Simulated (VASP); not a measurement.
Write the native input for VASP 6.6.1 that does the following.

```
Task                   : single point
Functional             : revPBE
Potentials or basis    : VASP PAW PBE potentials, release 64 (Zn, Te, Be, Se)
Cutoff                 : 520 eV
k mesh                 : 4 × 3 × 4
Occupations            : fermi-dirac, width 0.05 eV
Spin                   : no spin polarisation
Dipole correction      : no
Further INCAR settings : ALGO = Normal; EDIFF = 1e-06; NBANDS = 21
```

The structure of BeZnTeSe lies in POSCAR:

```
BeZnTeSe
1.0
    2.8166860000     -2.8166860000      0.0000000000
    0.0000000000      0.0000000000      5.6333730000
   -2.8041520000     -2.8041520000      0.0000000000
Zn Te Be Se
1 1 1 1
Direct
    0.9967740000      0.0155690000      0.0003420000
    0.0067070000      0.2359290000      0.5272440000
    0.4945660000      0.5068850000      0.5035910000
    0.5342270000      0.7459700000      0.0199890000
```

One way to write it, as run:

INCAR

```
SYSTEM = BeZnTeSe
ALGO     = Normal         ! electronic algorithm
EDIFF    = 1E-6           ! SCF threshold, eV
ENCUT    = 520            ! plane-wave cutoff, eV
GGA      = RE             ! functional
GGA_COMPAT= .False.      
ISIF     = 2              ! what is computed and relaxed
ISMEAR   = -1             ! smearing method
LASPH    = .True.         ! aspherical terms in the spheres
LCHARG   = .False.        ! write CHGCAR
LREAL    = .False.        ! projectors in reciprocal space
LWAVE    = .False.        ! write WAVECAR
NBANDS   = 21             ! bands
NELM     = 120            ! most SCF steps
PREC     = Accurate       ! precision mode
SIGMA    = 0.05           ! smearing width, eV
```

KPOINTS

```
k-points
0
Gamma
  4 3 4
  0 0 0
```

Potentials or basis: VASP PAW PBE potentials, release 64 (Zn, Te, Be, Se).

The run is started by

```console
$ cat potpaw_PBE.64/Zn/POTCAR potpaw_PBE.64/Te/POTCAR potpaw_PBE.64/Be/POTCAR potpaw_PBE.64/Se/POTCAR > POTCAR
$ mpirun -np 1 vasp_std > vasp.out
```

It gave:

```yaml
Pressure: 8.2 GPa
Largest_force: 4.408 eV/Å
Band_gap_on_the_k_mesh: 1.76 eV (least direct gap 2.00 eV)
```

Caveat: the cell stands under pressure; the PAW data sets were made with another functional, which shifts forces and pressure a little; spin-orbit coupling is left out, which moves the levels of the heavy elements.

Wall time 31 s on 1 thread of Intel Xeon 8481C (shared host), peak memory 0.23 GiB.
